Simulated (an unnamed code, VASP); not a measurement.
## C in VASP and in the unnamed code

```
C
1.0
     2.45617    0.00000    0.00000
    -1.22809    2.12711    0.00000
     0.00000    0.00000    8.52380
C
2
Direct
  0.33333 0.66667 0.00000
  0.66667 0.33333 0.00000
```

Alike in both runs: task relaxation of cell and atoms; functional LDA; k mesh 21 × 21 × 6; occupations gaussian, width 0.1 eV; no spin polarisation.

|  | VASP | unnamed code |
| --- | --- | --- |
| version | VASP 6.6.1 | unnamed code |
| potentials or method | VASP PAW LDA potentials, release 64 (C), cutoff 600 eV | scalar-relativistic, plane waves, PAW |
| valence electrons in the cell | 8 | 8 |

The unnamed code gave:

| Item | Value |
| --- | --- |
| gap on the k mesh at the Fermi level, each at its own relaxed structure (eV) | none |
| relaxed volume (Å³/atom) | 22.06 |
| relaxed cell length with the largest relative difference (Å) | 8.525 |

Task: Which values does VASP return?

Result: gap on the k mesh at the Fermi level, each at its own relaxed structure (eV): none; relaxed volume (Å³/atom): 9.31; relaxed cell length with the largest relative difference (Å): 3.594.

The unnamed code warns that its potentials were made for another functional, while VASP's fit it. LDA's correlation is that of Perdew and Zunger in VASP and of Perdew and Wang (1992) in the unnamed code. A gap of «none» marks a metal or a gap that the smearing closes. One of these differences is far larger than is usual between the two programs; its cause wasn't traced.

Noted on VASP's run: the volume moved by over 15 %.

How long it took:

- unnamed code: 9.4 s of wall time on 4 threads of an Arm Neoverse N1, started by `dft run input.yaml --threads 4 --pin off --max-ram 12288MiB --backend cpu --events-out ev --progress --plain --runs-dir out`.

Each time is that of a single run on a host shared with other jobs, which can slow it. The unnamed code's time covers its whole relaxation, of 4 steps. The unnamed code was a development build. These times show the scale of the cost.
